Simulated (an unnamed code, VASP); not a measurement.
## AlN in VASP and in the unnamed code

File INCAR:

```
ALGO     = Normal         # electronic algorithm
EDIFF    = 1E-7           # SCF threshold, eV
EDIFFG   = -0.002         # ionic threshold
ENCUT    = 600            # plane-wave cutoff, eV
GGA_COMPAT= F            
IBRION   = 2              # ionic algorithm
ISIF     = 3              # what is computed and relaxed
ISMEAR   = 0              # smearing method
LASPH    = T              # aspherical terms in the spheres
LCHARG   = F              # write CHGCAR
LREAL    = F              # projectors in reciprocal space
LWAVE    = F              # write WAVECAR
NELM     = 120            # most SCF steps
NELMIN   = 4            
NSW      = 100            # ionic steps
PREC     = Accurate       # precision mode
SIGMA    = 0.02           # smearing width, eV
```

Contents of KPOINTS:

```
k-points
0
Gamma
  8 8 8
```

Contents of POSCAR:

```
AlN
1.0
    0.0000000000      2.1839935600      2.1839935600
    2.1839935600      0.0000000000      2.1839935600
    2.1839935600      2.1839935600      0.0000000000
Al N
1 1
Direct
    0.0000000000      0.0000000000      0.0000000000
    0.2500000000      0.2500000000      0.2500000000
```

Input for the unnamed code:

```yaml
crystal:
  lattice:
    - [0.0, 2.18399356, 2.18399356]
    - [2.18399356, 0.0, 2.18399356]
    - [2.18399356, 2.18399356, 0.0]
  atoms:
    - { symbol: Al, position: [0.0, 0.0, 0.0] }
    - { symbol: "N", position: [0.25, 0.25, 0.25] }
basis:
  ecutwfc: 420
kpoints:
  mp_grid: { grid: [8, 8, 8] }
hamiltonian:
  xc: lda
  pseudopotentials: { kind: paw, paw: { folder: soft_1 } }
scf:
  occupations: { method: gaussian, width: 0.02 }
output:
  forces: true
  stress: true
  eigenvalues: true
relax:
  adjacent_minimum: "off"
  f_tol: 0.002
  max_steps: 80
  cell: { stress_tol: 0.02 }
```

Alike in both runs: task relaxation of cell and atoms; functional LDA; k mesh 8 × 8 × 8; occupations gaussian, width 0.02 eV; no spin polarisation.

|  | VASP | unnamed code |
| --- | --- | --- |
| version | VASP 6.6.1 | unnamed code |
| potentials or method | VASP PAW LDA potentials, release 64 (Al, N), cutoff 600 eV | scalar-relativistic, plane waves, PAW |
| valence electrons in the cell | 8 | 8 |

```tsv
	VASP	unnamed code	unnamed code less VASP
gap on the k mesh at the Fermi level, each at its own relaxed structure (eV)	3.23	3.25	+0.020
relaxed volume (Å³/atom)	10.26	10.23	-0.028
relaxed cell length with the largest relative difference (Å)	3.073	3.070	-0.0028
```

LDA's correlation is that of Perdew and Zunger in VASP and of Perdew and Wang (1992) in the unnamed code.

Time and hardware:

- unnamed code: 1.2 s of wall time on 4 threads of an Intel Xeon 6975P-C (Granite Rapids), started by `dft run input.yaml --threads 4 --pin off --max-ram 10240MiB --backend cpu --events-out ev --progress --plain --runs-dir out`.

Each time is that of a single run on a shared host, so it is rough. The unnamed code's time covers its whole relaxation, of 7 steps. The unnamed code was a development build.
